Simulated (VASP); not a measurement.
Write the native input for VASP 6.6.1 that does the following.

```yaml
Task: relaxation of cell and atoms
Functional: PBE
Potentials_or_basis: VASP PAW PBE potentials, release 64 (Rb_sv, N)
Cutoff: 600 eV
k_mesh: 3 × 3 × 3
Occupations: gaussian, width 0.15 eV
Spin: no spin polarisation
Dipole_correction: no
Further_INCAR_settings: ALGO = Normal; EDIFF = 1e-07; IBRION = 2; EDIFFG = -0.08; NSW = 36; ISIF = 3
```

The structure of Rb3N lies in POSCAR:

```
Rb3N
1.0
    5.2799033500      0.0000000000      0.0000000000
    0.0000000000      5.2799033500      0.0000000000
    0.0000000000      0.0000000000      5.2799033500
Rb N
3 1
Direct
    0.5000000000      0.0000000000      0.0000000000
    0.0000000000      0.5000000000      0.0000000000
    0.0000000000      0.0000000000      0.5000000000
    0.0000000000      0.0000000000      0.0000000000
```

The cell was generated, and may not be a known phase.

One way to write it, as run:

INCAR

```
ALGO     = Normal         # electronic algorithm
EDIFF    = 1E-7           # SCF threshold, eV
EDIFFG   = -0.08          # ionic threshold
ENCUT    = 600            # plane-wave cutoff, eV
GGA      = PE             # functional
GGA_COMPAT= False        
IBRION   = 2              # ionic algorithm
ISIF     = 3              # what is computed and relaxed
ISMEAR   = 0              # smearing method
LASPH    = True           # aspherical terms in the spheres
LCHARG   = False          # write CHGCAR
LREAL    = False          # projectors in reciprocal space
LWAVE    = False          # write WAVECAR
NELM     = 120            # most SCF steps
NELMIN   = 4            
NSW      = 36             # ionic steps
PREC     = Accurate       # precision mode
SIGMA    = 0.15           # smearing width, eV
```

KPOINTS

```
k-points
0
Gamma
  3 3 3
```

Potentials or basis: VASP PAW PBE potentials, release 64 (Rb_sv, N).

Command:

```sh
$ cat potpaw_PBE.64/Rb_sv/POTCAR potpaw_PBE.64/N/POTCAR > POTCAR
$ mpirun -np 1 vasp_std > vasp.out
```

It gave:

```
Relaxed volume                        : 52.07 Å³/atom
Relaxed cell                          : a = 5.928 Å, b = 5.928 Å, c = 5.928 Å, α = 90.00°, β = 90.00°, γ = 90.00°
Space group after relaxing (to 0.1 Å) : Pm-3m (No. 221)
Energy gained by relaxing             : 211.8 meV/atom
Ionic steps                           : 4
Pressure after relaxing               : 0.1 GPa
Band gap on the k mesh                : zero (bands 16 and 17 overlap by 0.07 eV)
```

Caveat: the k points lie up to 0.35 Å⁻¹ apart in the final cell; the volume moved by over 15 % at a fixed basis, so the end points are rough; semilocal functionals underestimate gaps, and a narrow one can read as zero.

Wall time 2.1 min on 1 thread of Intel Xeon 8481C, on a shared host, peak memory 0.26 GiB.
